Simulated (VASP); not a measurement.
Set up this calculation in VASP 6.6.1, as the native input.

```
Task                   : single point
Functional             : PBE
Potentials or basis    : VASP PAW PBE potentials, release 64 (Ba_sv, Nb_sv, Si, N)
Cutoff                 : 600 eV
k mesh                 : 2 × 3 × 3
Occupations            : gaussian, width 0.15 eV
Spin                   : no spin polarisation
Dipole correction      : no
Further INCAR settings : ALGO = Normal; EDIFF = 1e-06; NBANDS = 39
```

The structure of Ba2Nb2SiN2 lies in POSCAR:

```
Ba2Nb2SiN2
1.0
    6.7927944292      0.0000000000      0.0000000000
    0.0000000000      3.6775045803      3.1251902314
    0.0000000000     -3.6775045803      3.1251902314
Ba Nb Si N
2 2 1 2
Direct
    0.5000000000      0.7396889443      0.2908388775
    0.5000000000      0.2908388775      0.7396889443
    0.8398762550      0.8452863463      0.8452863463
    0.1601237450      0.8452863463      0.8452863463
    0.0000000000      0.3297582798      0.3297582798
    0.2156218587      0.1687089229      0.1687089229
    0.7843781413      0.1687089229      0.1687089229
```

The cell was generated, and may not be a known phase.

These files were run (other wordings do the same):

INCAR

```
PREC = Accurate
ENCUT = 600
EDIFF = 1E-6
ISMEAR = 0
SIGMA = 0.15
LREAL = False
LASPH = True
NELM = 120
ALGO = Normal
ISIF = 2
LWAVE = False
LCHARG = False
GGA = PE
NBANDS = 39
GGA_COMPAT = False
```

KPOINTS

```
Automatic mesh
0
Gamma
  2 3 3
```

Potentials or basis: VASP PAW PBE potentials, release 64 (Ba_sv, Nb_sv, Si, N).

Command:

```sh
$ cat potpaw_PBE.64/Ba_sv/POTCAR potpaw_PBE.64/Nb_sv/POTCAR potpaw_PBE.64/Si/POTCAR potpaw_PBE.64/N/POTCAR > POTCAR
$ mpirun -np 1 vasp_std > vasp.out
```

It gave:

```yaml
Pressure: 1.2 GPa
Largest_force: 0.085 eV/Å
Band_gap_on_the_k_mesh: zero (bands 30 and 31 overlap by 0.38 eV)
```

Caveat: the k points lie up to 0.46 Å⁻¹ apart; spin-orbit coupling is left out, which moves the levels of the heavy elements.

Wall time 59 s on 1 thread of Intel Xeon 8481C, with other jobs on the host, peak memory 0.31 GiB.
